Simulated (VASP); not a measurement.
A run of VASP 6.6.1 is set up as follows.

The input INCAR:

```
SYSTEM = ZnO
PREC = Accurate ; ENCUT = 1340
EDIFF = 1E-6 ; ISMEAR = -1
SIGMA = 0.05 ; LREAL = .FALSE.
LASPH = .TRUE. ; NELM = 120
ALGO = Normal ; ISIF = 2
LWAVE = .FALSE. ; LCHARG = .FALSE.
GGA = PS ; NBANDS = 26
GGA_COMPAT = .FALSE.
```

Contents of KPOINTS:

```
Automatic mesh
0
G
  9 9 5
  0 0 0
```

File POSCAR:

```
ZnO
1.0
    3.1656340210      0.0000000000      0.0000000000
   -1.5828170105      2.7415194813      0.0000000000
    0.0000000000      0.0000000000      5.1108618710
Zn O
2 2
Direct
    0.6666666667      0.3333333333      0.0001036846
    0.3333333333      0.6666666667      0.5001036846
    0.3333333333      0.6666666667      0.8789063154
    0.6666666667      0.3333333333      0.3789063154
```

Potentials or basis: VASP PAW PBE potentials, release 64 (Zn, O_h).

The run is started by

```console
$ cat potpaw_PBE.64/Zn/POTCAR potpaw_PBE.64/O_h/POTCAR > POTCAR
$ mpirun -np 1 vasp_std > vasp.out
```

Q: What does it give for the band gap on the k mesh?

A: 0.78 eV.

Q: What does it give for the pressure?

A: 11.0 GPa.

Caveat: the cell stands under pressure; semilocal functionals underestimate gaps, and a narrow one can read as zero; the PAW data sets were made with another functional, which shifts forces and pressure a little. Expect the measured gap to be larger: semilocal functionals such as PBEsol lack the derivative discontinuity.

Cost: the PBEsol single point behind this (4 atoms in its input) took 98 s on one MPI rank of Intel Xeon Platinum 8488C (Sapphire Rapids). The host was shared, so the time is rough.
